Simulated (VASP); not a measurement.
# Al (R-3c) in VASP: relaxation of cell and atoms with PBE

Aim: the relaxation of cell and atoms of Al with PBE.

Program: VASP 6.6.1. These are calculated values, not measurements. Logs are shortened: lines on timing, memory, paths and dates and some standing lists are left out, and cuts for length are marked.

## 1. The cell of the first run

It takes space group R-3c (No. 167, trigonal). Conventional cell: a = 8.876 Å, b = 8.876 Å, c = 4.635 Å, α = 90.00°, β = 90.00°, γ = 120.00°. Within 3.6 Å of Al (site symmetry 2) lie 10 Al at 2.76 to 2.92 Å.

## 2. Relaxation of cell and atoms, PBE

Contents of INCAR:

```
PREC = Accurate
ENCUT = 600
EDIFF = 1E-6
ISMEAR = 0
SIGMA = 0.1
LREAL = F
LASPH = T
NELM = 100
ALGO = Fast
ISIF = 3
LWAVE = F
LCHARG = F
GGA = PE
IBRION = 2
NSW = 100
EDIFFG = -0.01
```

Contents of KPOINTS:

```
Automatic mesh
0
Gamma
  9 9 9
```

Contents of POSCAR:

```
Al
1.0
    4.4377862403      2.5621570805      1.5449927597
   -4.4377862403      2.5621570805      1.5449927597
    0.0000000000     -5.1243141609      1.5449927597
Al
6
Direct
    0.4341943809      0.2500000000      0.0658056191
    0.0658056191      0.4341943809      0.2500000000
    0.2500000000      0.0658056191      0.4341943809
    0.5658056191      0.7500000000      0.9341943809
    0.9341943809      0.5658056191      0.7500000000
    0.7500000000      0.9341943809      0.5658056191
```

Potentials or basis: VASP PAW PBE potentials, release 64 (Al).

Started as:

```sh
> cat potpaw_PBE.64/Al/POTCAR > POTCAR
> mpirun -np 1 vasp_std > vasp.out
```

OUTCAR:

```text
PREC = Accurate
   ENCUT = 600
   EDIFF = 1E-6
   ISMEAR = 0
   LREAL = F
   LASPH = T
   NELM = 100
   ISIF = 3
   GGA = PE
   IBRION = 2
   NSW = 100
   EDIFFG = -0.01

 ion  position               nearest neighbor table
   1  0.434  0.250  0.066-   3 2.76   2 2.76   2 2.83   3 2.83   5 2.84   6 2.84   6 2.84   5 2.84
                             4 2.92   4 2.92
   2  0.066  0.434  0.250-   3 2.76   1 2.76   3 2.83   1 2.83   6 2.84   4 2.84   6 2.84   4 2.84
                             5 2.92   5 2.92
   3  0.250  0.066  0.434-   1 2.76   2 2.76   2 2.83   1 2.83   5 2.84   4 2.84   4 2.84   5 2.84
                             6 2.92   6 2.92
   4  0.566  0.750  0.934-   6 2.76   5 2.76   5 2.83   6 2.83   2 2.84   3 2.84   3 2.84   2 2.84
                             1 2.92   1 2.92
   5  0.934  0.566  0.750-   4 2.76   6 2.76   6 2.83   4 2.83   3 2.84   1 2.84   1 2.84   3 2.84
                             2 2.92   2 2.92
   6  0.750  0.934  0.566-   4 2.76   5 2.76   5 2.83   4 2.83   2 2.84   1 2.84   1 2.84   2 2.84
                             3 2.92   3 2.92

  LATTYP: Found a trigonal (rhomboedric) cell.
 ALAT       =     5.3521582794
 COS(alpha) =    -0.3750068366

  Lattice vectors:

 A1 = (   4.4377862403,   2.5621570805,   1.5449927597)
 A2 = (  -4.4377862403,   2.5621570805,   1.5449927597)
 A3 = (   0.0000000000,  -5.1243141609,   1.5449927597)

Analysis of symmetry for initial positions (statically):
=====================================================================
 Subroutine PRICEL returns:
 Original cell was already a primitive cell.

 Routine SETGRP: Setting up the symmetry group for a
 trigonal (rhombohedral) supercell.

 Subroutine GETGRP returns: Found 12 space group operations
 (whereof  6 operations were pure point group operations)
 out of a pool of 12 trial point group operations.

The static configuration has the point symmetry S_6 .
 The point group associated with its full space group is D_3d.

Analysis of symmetry for dynamics (positions and initial velocities):
=====================================================================
 Subroutine PRICEL returns:
 Original cell was already a primitive cell.

 Routine SETGRP: Setting up the symmetry group for a
 trigonal (rhombohedral) supercell.

 Subroutine GETGRP returns: Found 12 space group operations
 (whereof  6 operations were pure point group operations)
 out of a pool of 12 trial point group operations.

The dynamic configuration has the point symmetry S_6 .
 The point group associated with its full space group is D_3d.

 Subroutine INISYM returns: Found 12 space group operations
[... 129 lines left out ...]
   LORBIT       =      0    0 simple, 1 ext, 2 COOP (PROOUT), +10 PAW based schemes
   GGA     = PE    functional components
   LHFCALC =     F    Hartree Fock is set to
   AEXX    =    0.0000 exact exchange contribution
   IVDW    =     0    specifies the selected vdW correction
   LEPSILON=     F    determine dielectric tensor
   LRPA    =     F    only Hartree local field effects (RPA)
 conjugate gradient relaxation of ions
 non-spin polarized calculation
 RMM-DIIS sequential band-by-band and
 Gauss-broadening in eV      SIGMA  =   0.10
  energy-cutoff  :      600.00
  volume of cell :      105.40
 maximum number of plane-waves:      3542
 NGX is ok and might be reduce to    48

--------------------------------------- Ionic step        1  -------------------------------------------

 number of electron      18.0000000 magnetization

 Free energy of the ion-electron system (eV)
  ---------------------------------------------------
  ext. energy  EPLUGINS =         0.00000000
  ---------------------------------------------------
  free energy    TOTEN  =       -21.94979335 eV

  energy without entropy =      -21.93621506  energy(sigma->0) =      -21.94300420

------------------------ aborting loop because EDIFF is reached ----------------------------------------

  FORCE on cell =-STRESS in cart. coord.  units (eV):
  Direction    XX          YY          ZZ          XY          YZ          ZX
  --------------------------------------------------------------------------------------
  -------------------------------------------------------------------------------------
  Total       -0.3418256     -0.3418256      0.7530664      0.0000000      0.0000000      0.0000000
  in kB       -5.1959547     -5.1959547     11.4470621      0.0000000      0.0000000      0.0000000
  external PRESSURE =       0.3517175 kB  Pullay stress =       0.0000000 kB
[... 227 lines left out ...]
--------------------------------------- Ionic step        7  -------------------------------------------

 number of electron      18.0000000 magnetization

 Free energy of the ion-electron system (eV)
  ---------------------------------------------------
  ext. energy  EPLUGINS =         0.00000000
  ---------------------------------------------------
  free energy    TOTEN  =       -21.96597411 eV

  energy without entropy =      -21.95448512  energy(sigma->0) =      -21.96022962

 E-fermi :   7.2240     XC(G=0):  -9.9540

 val. band max:        7.2166961263   @ k =   0.3333   0.3333   0.0000
 cond. band min:       7.2287264631   @ k =   0.3333   0.0000   0.0000
 fundamental gap:      0.0120303368
 Fermi energy:         7.2239500718

 k-point     1 :       0.0000    0.0000    0.0000
  band No.  band energies     occupation
      1      -3.3829      2.00000
      2       3.8346      2.00000
      3       3.9956      2.00000
      4       3.9956      2.00000
      5       4.0998      2.00000
      6       4.0998      2.00000
      7       4.7014      2.00000
      8       4.9933      2.00000
      9       5.3270      2.00000
     10       5.3270      2.00000
     11       5.4243      2.00000
     12       5.9200      2.00000
     13       5.9200      2.00000
[... 354 lines left out ...]
  band No.  band energies     occupation
      1      -1.5303      2.00000
      2      -1.2391      2.00000
      3       1.9549      2.00000
      4       2.1924      2.00000
      5       2.7865      2.00000
      6       5.2093      2.00000
      7       6.0988      2.00000
      8       6.3019      2.00000
      9       8.2679      0.00000
     10       8.4053      0.00000
     11       8.8008      0.00000
     12       8.9138      0.00000
     13       9.7069      0.00000

 [... further k-points ...]

------------------------ aborting loop because EDIFF is reached ----------------------------------------

  FORCE on cell =-STRESS in cart. coord.  units (eV):
  Direction    XX          YY          ZZ          XY          YZ          ZX
  --------------------------------------------------------------------------------------
  -------------------------------------------------------------------------------------
  Total       -0.0229867     -0.0229867     -0.0253258      0.0000000     -0.0000000      0.0000000
  in kB       -0.3495070     -0.3495070     -0.3850720      0.0000000     -0.0000000      0.0000000
  external PRESSURE =      -0.3613620 kB  Pullay stress =       0.0000000 kB
[... 21 lines left out ...]
  FREE ENERGIE OF THE ION-ELECTRON SYSTEM (eV)
  ---------------------------------------------------
  free  energy   TOTEN  =       -21.9659741146 eV

  energy  without entropy=      -21.9544851199  energy(sigma->0) =      -21.96022962

 reached required accuracy - stopping structural energy minimisation
```

Wall time 17 min (1 thread of Intel Xeon 8259CL, shared host); peak memory 0.35 GiB.

What came out:

* Free energy: -21.9660 eV
* Relaxed volume: 17.56 Å³/atom
* Relaxed cell: a = 5.304 Å, b = 5.304 Å, c = 5.304 Å, α = 111.50°, β = 111.50°, γ = 111.50°
* Space group after relaxing (to 0.1 Å): R-3c (No. 167)
* Energy gained by relaxing: 2.7 meV/atom
* Ionic steps: 7
* Pressure after relaxing: 0.0 GPa
* Largest force after relaxing: 0.005 eV/Å

Forces on the atoms (eV/Å):
```
Al  -0.002 -0.004  0.000
Al   0.005  0.000  0.000
Al  -0.002  0.004  0.000
Al   0.002  0.004  0.000
Al  -0.005  0.000  0.000
Al   0.002 -0.004  0.000
```

The path:
```csv
step,energy change (eV),largest force (eV/Å),pressure (GPa),volume (Å³)
1,0.0000,0.0123,0.04,105.40
2,-0.0060,0.0003,-0.04,105.46
3,-0.0154,0.0487,-0.17,105.59
4,-0.0154,0.0457,-0.17,105.59
5,-0.0161,0.0134,0.11,105.17
6,-0.0161,0.0148,0.10,105.18
7,-0.0162,0.0047,-0.04,105.37
```

Final structure:
```
Al
1.0
     4.38404    2.53113    1.58267
    -4.38404    2.53113    1.58267
     0.00000   -5.06226    1.58267
Al
6
Direct
  0.43450 0.25000 0.06550
  0.06550 0.43450 0.25000
  0.25000 0.06550 0.43450
  0.56550 0.75000 0.93450
  0.93450 0.56550 0.75000
  0.75000 0.93450 0.56550
```

Caveat: the highest band is partly filled, so the run has too few bands.
